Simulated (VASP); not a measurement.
A run of VASP 6.6.1:

File INCAR:

```
SYSTEM = AlNi3
PREC = Accurate
ENCUT = 520
EDIFF = 1E-6
ISMEAR = 0
SIGMA = 0.1
LREAL = .False.
LASPH = .True.
NELM = 150
ALGO = Normal
ISIF = 2
LWAVE = .False.
LCHARG = .True.
ISPIN = 2
MAGMOM = 0 0.3 0.3 0.3
LORBIT = 11
LMAXMIX = 4
GGA = PE
LELF = .True.
LVHAR = .True.
NBANDS = 28
```

File KPOINTS:

```
Automatic mesh
0
Gamma
  14 14 14
  0 0 0
```

Contents of POSCAR:

```
AlNi3
1.0
    3.6023456835      0.0000000000      0.0000000000
    0.0000000000      3.5535715469      0.0000000000
    0.0000000000      0.0000000000      3.5535715469
Al Ni
1 3
Direct
    0.0000000000      0.0000000000      0.0000000000
    0.0000000000      0.5000000000      0.5000000000
    0.5000000000      0.0000000000      0.5000000000
    0.5000000000      0.5000000000      0.0000000000
```

Potentials or basis: VASP PAW PBE potentials, release 64 (Al, Ni).

The run is started by

```console
$ cat potpaw_PBE.64/Al/POTCAR potpaw_PBE.64/Ni/POTCAR > POTCAR
$ mpirun -np 1 vasp_std > vasp.out
```

Hardware: 1 thread of Oxide Virtual Turin-like Processor (shared host).

Question: Estimate the wall time of this run.

Answer: Run time: 17 min on 1 thread of Oxide Virtual Turin-like Processor, with other jobs on the host, peak memory 0.53 GiB. Counts: scf iterations 16, k points 288.
